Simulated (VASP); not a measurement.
A run of VASP 6.6.1:

File INCAR:

```
PREC = Accurate
ENCUT = 500
EDIFF = 1E-6
ISMEAR = 1
SIGMA = 0.1
LREAL = False
LASPH = True
NELM = 200
ALGO = Normal
ISIF = 2
LWAVE = False
LCHARG = False
GGA = PS
NBANDS = 16
GGA_COMPAT = False
LMAXMIX = 6
```

The input KPOINTS:

```
regular mesh
0
Gamma
  7 7 7
```

File POSCAR:

```
ThS
1.0
    0.0000000000      2.8410000000      2.8410000000
    2.8410000000      0.0000000000      2.8410000000
    2.8410000000      2.8410000000      0.0000000000
Th S
1 1
Direct
    0.0000000000      0.0000000000      0.0000000000
    0.5000000000      0.5000000000      0.5000000000
```

Potentials or basis: VASP PAW PBE potentials, release 64 (Th, S).

Launch:

```sh
$ cat potpaw_PBE.64/Th/POTCAR potpaw_PBE.64/S/POTCAR > POTCAR
$ mpirun -np 1 vasp_std > vasp.out
```

Hardware: 1 thread of Intel(R) Xeon(R) Platinum 8259CL CPU @ 2.50GHz (Skylake/Cascade Lake), with other jobs on the host.

Question: Estimate the wall time of this run.

Answer: Run time: 25 s on 1 thread of Intel(R) Xeon(R) Platinum 8259CL CPU @ 2.50GHz (Skylake/Cascade Lake) (shared host), peak memory 0.18 GiB. Counts: scf iterations 14, k points 20.
